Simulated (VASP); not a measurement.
The system is Yb.

```
Yb
1.0
     0.00000    2.74310    2.74310
     2.74310    0.00000    2.74310
     2.74310    2.74310    0.00000
Yb
1
Direct
  0.00000 0.00000 0.00000
```

| Item | Value |
| --- | --- |
| Program | VASP 6.6.1 |
| Task | relaxation of cell and atoms |
| Functional | PBEsol |
| Potentials or basis | VASP PAW PBE potentials, release 64 (Yb) |
| Cutoff | 600 eV |
| k mesh | 7 × 7 × 7 |
| Occupations | gaussian, width 0.05 eV |
| Spin | no spin polarisation |

At the start: pressure -3.5 GPa; volume 41.28 Å³/atom.

Question: How do energy, volume and symmetry change on relaxing?

Answer: Over 10 steps the energy falls by 123.0 meV/atom and the volume is 32.18 Å³/atom (-22.0 %); space group Fm-3m (No. 225, to 0.1 Å) before and after.

The path:
| step | energy change (eV) | largest force (eV/Å) | pressure (GPa) | volume (Å³) |
| --- | --- | --- | --- | --- |
| 1 | 0.0000 | 0.0000 | -3.54 | 41.28 |
| 2 | -0.0958 | 0.0000 | -2.00 | 36.07 |
| 3 | -0.1195 | 0.0000 | -1.14 | 33.54 |
| 4 | -0.0974 | 0.0000 | 3.65 | 28.86 |
| 5 | -0.1230 | 0.0000 | -0.80 | 32.25 |
| 6 | -0.1139 | 0.0000 | 1.50 | 30.13 |
| 7 | -0.1219 | 0.0000 | 0.17 | 31.47 |
| 8 | -0.1224 | 0.0000 | 0.15 | 31.65 |
| 9 | -0.1229 | 0.0000 | 0.22 | 31.95 |
| 10 | -0.1230 | 0.0000 | 0.11 | 32.18 |

Final structure:
```cif
data_structure
_symmetry_space_group_name_H-M 'P 1'
_symmetry_Int_Tables_number 1
_cell_length_a 3.5704
_cell_length_b 3.5704
_cell_length_c 3.5704
_cell_angle_alpha 60.000
_cell_angle_beta 60.000
_cell_angle_gamma 60.000
_cell_volume 32.18
loop_
_atom_site_label
_atom_site_type_symbol
_atom_site_fract_x
_atom_site_fract_y
_atom_site_fract_z
_atom_site_occupancy
Yb1 Yb 0.00000 0.00000 0.00000 1
```

Caveat: the volume moved by over 15 % at a fixed basis, so the end points are rough; the PAW data sets were made with another functional, which shifts forces and pressure a little.

Run time: the PBEsol cell relaxation behind this took 5.9 min of wall time on one MPI rank of Intel Xeon 8481C. Launch command: `mpirun -np 1 vasp_std > vasp.out`. The host was shared with other jobs, which can slow a run.
